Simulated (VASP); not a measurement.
# WS2 in VASP: notebook, part 2 of 3

VASP 6.6.1.

### 3 Single point, PBEsol (volume scaled by 1.06, then relaxed in part)

Contents of INCAR:

```
SYSTEM = WS2
PREC     = Accurate       ! precision mode
ENCUT    = 520            ! plane-wave cutoff, eV
EDIFF    = 1E-6           ! SCF threshold, eV
ISMEAR   = 0              ! smearing method
SIGMA    = 0.02           ! smearing width, eV
LREAL    = .False.        ! projectors in reciprocal space
LASPH    = .True.         ! aspherical terms in the spheres
NELM     = 100            ! most SCF steps
ALGO     = Normal         ! electronic algorithm
ISIF     = 2              ! what is computed and relaxed
LWAVE    = .False.        ! write WAVECAR
LCHARG   = .True.         ! write CHGCAR
GGA      = PS             ! functional
LELF     = .True.         ! ELF
LVHAR    = .True.       
NBANDS   = 20             ! bands
```

Contents of KPOINTS:

```
regular mesh
0
Gamma
  12 12 2
  0 0 0
```

Contents of POSCAR:

```
WS2
1.0
    3.1469326782      0.0000000000      0.0000000000
   -1.5734663391      2.7253236434      0.0000000000
    0.0000000000      0.0000000000     17.9574207035
W S
1 2
Direct
    0.3333333333      0.6666666667      0.0000000000
    0.6666666667      0.3333333333      0.9127564801
    0.6666666667      0.3333333333      0.0872435199
```

Potentials or basis: VASP PAW PBE potentials, release 64 (W_sv, S).

Launch:

```bash
cat potpaw_PBE.64/W_sv/POTCAR potpaw_PBE.64/S/POTCAR > POTCAR
mpirun -np 1 vasp_std > vasp.out
```

Wall time 2.7 min (1 thread of AMD EPYC 9R45 (Zen 5), shared host); peak memory 0.28 GiB.

The run converged. Its results:

* Free energy: -25.2489 eV
* Largest force: 0.017 eV/Å
* Band gap on the k mesh: 1.94 eV, direct

Forces on the atoms (eV/Å):
```
W    0.000  0.000  0.000
S    0.000  0.000 -0.017
S    0.000  0.000  0.017
```

Levels at points of the mesh, in eV from the valence-band top:
```csv
k point,band 10,band 11,band 12,band 13,band 14,band 15,band 16,band 17
"(0.00, 0.00, 0.00)",-2.19,-1.57,-1.57,-0.13,2.99,2.99,3.16,3.16
"(0.50, 0.00, 0.00)",-3.44,-2.19,-1.19,-0.96,3.00,3.42,4.09,4.86
"(0.00, 0.00, 0.50)",-2.19,-1.57,-1.57,-0.13,2.99,2.99,3.16,3.16
"(0.50, 0.00, 0.50)",-3.44,-2.19,-1.19,-0.96,3.00,3.42,4.09,4.86
```

Caveat: the cell differs from its parent crystal (volume scaled by 1.06, then relaxed in part); the PAW data sets were made with another functional, which shifts forces and pressure a little; spin-orbit coupling is left out, which moves the levels of the heavy elements.

### 4 Relaxation of shape and atoms at fixed volume, PBEsol (volume scaled by 0.94)

Contents of INCAR:

```
SYSTEM = WS2
  PREC = Accurate
  ENCUT = 600
  EDIFF = 1E-6
  ISMEAR = 0
  SIGMA = 0.02
  LREAL = .False.
  LASPH = .True.
  NELM = 60
  ALGO = Normal
  ISIF = 4
  LWAVE = .False.
  LCHARG = .False.
  GGA = PS
  IBRION = 2
  NSW = 50
  EDIFFG = -0.01
```

KPOINTS is that of step 3.

Contents of POSCAR:

```
WS2
1.0
    3.1143982074      0.0000000000      0.0000000000
   -1.5571991037      2.6971479651      0.0000000000
    0.0000000000      0.0000000000     16.2589527393
W S
1 2
Direct
    0.3333333333      0.6666666667      0.0000000000
    0.6666666667      0.3333333333      0.9046854989
    0.6666666667      0.3333333333      0.0953145011
```

Potentials or basis: VASP PAW PBE potentials, release 64 (W_sv, S).

Launch:

```bash
cat potpaw_PBE.64/W_sv/POTCAR potpaw_PBE.64/S/POTCAR > POTCAR
mpirun -np 1 vasp_std > vasp.out
```

OUTCAR:

```text
SYSTEM = WS2
   PREC = Accurate
   ENCUT = 600
   EDIFF = 1E-6
   ISMEAR = 0
   LREAL = .False.
   LASPH = .True.
   NELM = 60
   ISIF = 4
   GGA = PS
   IBRION = 2
   NSW = 50
   EDIFFG = -0.01

 ion  position               nearest neighbor table
   1  0.333  0.667  0.000-   2 2.37   3 2.37   2 2.37   3 2.37   2 2.37   3 2.37
   2  0.667  0.333  0.905-   1 2.37   1 2.37   1 2.37
   3  0.667  0.333  0.095-   1 2.37   1 2.37   1 2.37

  LATTYP: Found a hexagonal cell.
 ALAT       =     3.1143982074
 C/A-ratio  =     5.2205760653

  Lattice vectors:

 A1 = (   3.1143982074,   0.0000000000,   0.0000000000)
 A2 = (  -1.5571991037,   2.6971479651,   0.0000000000)
 A3 = (   0.0000000000,   0.0000000000,  16.2589527393)

Analysis of symmetry for initial positions (statically):
=====================================================================
 Subroutine PRICEL returns:
 Original cell was already a primitive cell.

 Routine SETGRP: Setting up the symmetry group for a
 hexagonal supercell.

 Subroutine GETGRP returns: Found 12 space group operations
 (whereof 12 operations were pure point group operations)
 out of a pool of 24 trial point group operations.

The static configuration has the point symmetry D_3h.

Analysis of symmetry for dynamics (positions and initial velocities):
=====================================================================
 Subroutine PRICEL returns:
 Original cell was already a primitive cell.

 Routine SETGRP: Setting up the symmetry group for a
 hexagonal supercell.

 Subroutine GETGRP returns: Found 12 space group operations
 (whereof 12 operations were pure point group operations)
 out of a pool of 24 trial point group operations.

The dynamic configuration has the point symmetry D_3h.

 Subroutine INISYM returns: Found 12 space group operations
 (whereof 12 operations are pure point group operations),
 and found     1 'primitive' translations

----------------------------------------------------------------------------------------

                                     Primitive cell

  volume of cell :     136.5751

  direct lattice vectors                    reciprocal lattice vectors
     3.114398207  0.000000000  0.000000000     0.321089319  0.185381005  0.000000000
    -1.557199104  2.697147965  0.000000000     0.000000000  0.370762010  0.000000000
     0.000000000  0.000000000 16.258952739     0.000000000  0.000000000  0.061504576

  length of vectors
     3.114398207  3.114398207 16.258952739     0.370762010  0.370762010  0.061504576

  position of ions in fractional coordinates (direct lattice)
     0.333333333  0.666666667  0.000000000
     0.666666667  0.333333333  0.904685499
     0.666666667  0.333333333  0.095314501

  ion indices of the primitive-cell ions
   primitive index   ion index
                 1           1
                 2           2
                 3           3

[... 27 lines left out ...]
            Coordinates               Weight
  0.000000  0.000000  0.000000      1.000000
  0.083333 -0.000000  0.000000      6.000000
  0.166667  0.000000  0.000000      6.000000
  0.250000  0.000000  0.000000      6.000000
  0.333333 -0.000000  0.000000      6.000000
  0.416667 -0.000000  0.000000      6.000000
[... 16 lines left out ...]
  0.250000  0.000000  0.500000      6.000000
  0.333333 -0.000000  0.500000      6.000000
 [... further k-points ...]
   k-points           NKPTS =     38   k-points in BZ     NKDIM =     38   number of bands    NBANDS=     17
   number of dos      NEDOS =    301   number of ions     NIONS =      3
   total plane-waves  NPLWV = 109760
   dimension x,y,z NGX =    28 NGY =   28 NGZ =  140
   dimension x,y,z NGXF=    56 NGYF=   56 NGZF=  280
   ions per type =               1   2
   NGX,Y,Z   is equivalent  to a cutoff of  14.95, 14.95, 14.31 a.u.
   NGXF,Y,Z  is equivalent  to a cutoff of  29.89, 29.89, 28.63 a.u.
 SYSTEM =  WS2
   PREC   = accura    normal or accurate (medium, high low for compatibility)
   ISTART =      0    job   : 0-new  1-cont  2-samecut
   ICHARG =      2    charge: 1-file 2-atom 10-const
   ISPIN  =      1    spin polarized calculation?
   LNONCOLLINEAR =      F non collinear calculations
   LSORBIT =      F    spin-orbit coupling
   LASPH  =      T    aspherical Exc in radial PAW
   ENCUT  =  600.0 eV  44.10 Ry    6.64 a.u.   6.22  6.22 32.47*2*pi/ulx,y,z
   NELM   =     60;   NELMIN=  2; NELMDL= -5     # of ELM steps
   EDIFF  = 0.1E-05   stopping-criterion for ELM
   LREAL  =      F    real-space projection
   EDIFFG = -.1E-01   stopping-criterion for IOM
   NSW    =     50    number of steps for IOM
   IBRION =      2    ionic relax: 0-MD 1-quasi-New 2-CG
   NFREE  =      1    steps in history (QN), initial steepest desc. (CG)
   ISIF   =      4    stress and relaxation
   ISYM   =      2    0-nonsym 1-usesym 2-fastsym
   POTIM  = 0.5000    time-step for ionic-motion
   TEBEG  =    0.0;   TEEND  =   0.0 temperature during run
   PSTRESS=    0.0 pullay stress
   NELECT =      26.0000    total number of electrons
   NUPDOWN=      -1.0000    fix difference up-down
   EMIN   =  10.00;   EMAX   =-10.00  energy-range for DOS
   EFERMI =   0.00;   METHOD = LEGACY
   ISMEAR =     0;   SIGMA  =   0.02  broadening in eV -4-tet -1-fermi 0-gaus
   EFERMI_NEDOS =   21; number of points for ismear=-14 and -15
   IALGO  =     38    algorithm
   IMIX   =      4    mixing-type and parameters
     AMIX     =   0.40;   BMIX     =  1.00
     AMIX_MAG =   1.60;   BMIX_MAG =  1.00
  volume/ion in A,a.u.               =      45.53       307.22
  Fermi-wavevector in a.u.,A,eV,Ry     =   0.941764  1.779676 12.067273  0.886920
  Thomas-Fermi vector in A             =   2.069307
   LORBIT       =      0    0 simple, 1 ext, 2 COOP (PROOUT), +10 PAW based schemes
   GGA     = PS    functional components
   LHFCALC =     F    Hartree Fock is set to
   AEXX    =    0.0000 exact exchange contribution
   IVDW    =     0    specifies the selected vdW correction
   LEPSILON=     F    determine dielectric tensor
   LRPA    =     F    only Hartree local field effects (RPA)
 conjugate gradient relaxation of ions
 non-spin polarized calculation
 Gauss-broadening in eV      SIGMA  =   0.02
  energy-cutoff  :      600.00
  volume of cell :      136.58
 maximum number of plane-waves:      4613
 NGX is ok and might be reduce to    28
   NGX = 13   NGY = 13   NGZ = 65

--------------------------------------- Ionic step        1  -------------------------------------------

 number of electron      26.0000001 magnetization

 Free energy of the ion-electron system (eV)
  ---------------------------------------------------
  ext. energy  EPLUGINS =         0.00000000
  ---------------------------------------------------
  free energy    TOTEN  =       -25.22056302 eV

  energy without entropy =      -25.22056302  energy(sigma->0) =      -25.22056302

------------------------ aborting loop because EDIFF is reached ----------------------------------------

  FORCE on cell =-STRESS in cart. coord.  units (eV):
  Direction    XX          YY          ZZ          XY          YZ          ZX
  --------------------------------------------------------------------------------------
  -------------------------------------------------------------------------------------
  Total        1.7960004      1.7960004      1.9630025      0.0000000      0.0000000      0.0000000
  in kB       21.0690778     21.0690778     23.0281984      0.0000000      0.0000000      0.0000000
  external PRESSURE =      21.7221180 kB  Pullay stress =       0.0000000 kB
[... 246 lines left out ...]
--------------------------------------- Ionic step        8  -------------------------------------------

 number of electron      25.9999998 magnetization

 Free energy of the ion-electron system (eV)
  ---------------------------------------------------
  ext. energy  EPLUGINS =         0.00000000
  ---------------------------------------------------
  free energy    TOTEN  =       -25.25011392 eV

  energy without entropy =      -25.25011392  energy(sigma->0) =      -25.25011392

 E-fermi :  -0.6630     XC(G=0):  -4.9350

 val. band max:       -0.8562942465   @ k =   0.3333   0.3333   0.0000
 cond. band min:       1.0888981753   @ k =   0.3333   0.3333   0.5000
 fundamental gap:      1.9451924218
 Fermi energy:        -0.6630010738

 k-point     1 :       0.0000    0.0000    0.0000
  band No.  band energies     occupation
      1     -74.7638      2.00000
      2     -39.0416      2.00000
      3     -38.8466      2.00000
      4     -38.8466      2.00000
      5     -15.7440      2.00000
      6     -14.0557      2.00000
[... 457 lines left out ...]
      4     -38.9139      2.00000
      5     -14.1769      2.00000
      6     -13.4886      2.00000
[... 9 lines left out ...]
     16       2.8662      0.00000
     17       3.7522      0.00000

 [... further k-points ...]
[... 5 lines left out ...]
  --------------------------------------------------------------------------------------
  -------------------------------------------------------------------------------------
  Total        0.0253811      0.0253811     -0.0146304      0.0000000      0.0000000      0.0000000
  in kB        0.2977490      0.2977490     -0.1716308      0.0000000      0.0000000      0.0000000
  external PRESSURE =       0.1412890 kB  Pullay stress =       0.0000000 kB
[... 18 lines left out ...]
  FREE ENERGIE OF THE ION-ELECTRON SYSTEM (eV)
  ---------------------------------------------------
  free  energy   TOTEN  =       -25.2501139166 eV

  energy  without entropy=      -25.2501139166  energy(sigma->0) =      -25.25011392

 reached required accuracy - stopping structural energy minimisation
```

It took 11 min on 1 thread of AMD EPYC 9R45 (Zen 5), shared host; peak memory 0.39 GiB.

Results:

```
Free energy                  : -25.2501 eV
Energy gained by relaxing    : 9.9 meV/atom
Ionic steps                  : 8
Largest force after relaxing : 0.004 eV/Å
Band gap on the k mesh       : 1.95 eV, direct
```

Forces in eV/Å, atoms in the order of the input:
```
W    0.000  0.000  0.000
S    0.000  0.000  0.004
S    0.000  0.000 -0.004
```

The path:
```tsv
step	energy change (eV)	largest force (eV/Å)	pressure (GPa)	volume (Å³)
1	0.0000	0.6369	2.17	136.58
2	-0.0166	0.0559	0.76	136.58
3	-0.0170	0.0319	0.94	136.58
4	-0.0262	0.0256	0.50	136.58
5	-0.0295	0.0203	0.01	136.58
6	-0.0296	0.0210	0.03	136.58
7	-0.0295	0.0209	0.07	136.58
8	-0.0296	0.0044	0.01	136.58
```

Final structure:
```yaml
crystal:
  lattice:
    - [3.14557, 0.00000, 0.00000]
    - [-1.57278, 2.72414, 0.00000]
    - [0.00000, 0.00000, 15.93835]
  atoms:
    - { symbol: W, position: [0.33333, 0.66667, 0.00000] }
    - { symbol: S, position: [0.66667, 0.33333, 0.90161] }
    - { symbol: S, position: [0.66667, 0.33333, 0.09839] }
```

Caveat: the cell differs from its parent crystal (volume scaled by 0.94); the PAW data sets were made with another functional, which shifts forces and pressure a little; spin-orbit coupling is left out, which moves the levels of the heavy elements.

(Part 2 of 3 ends here.)
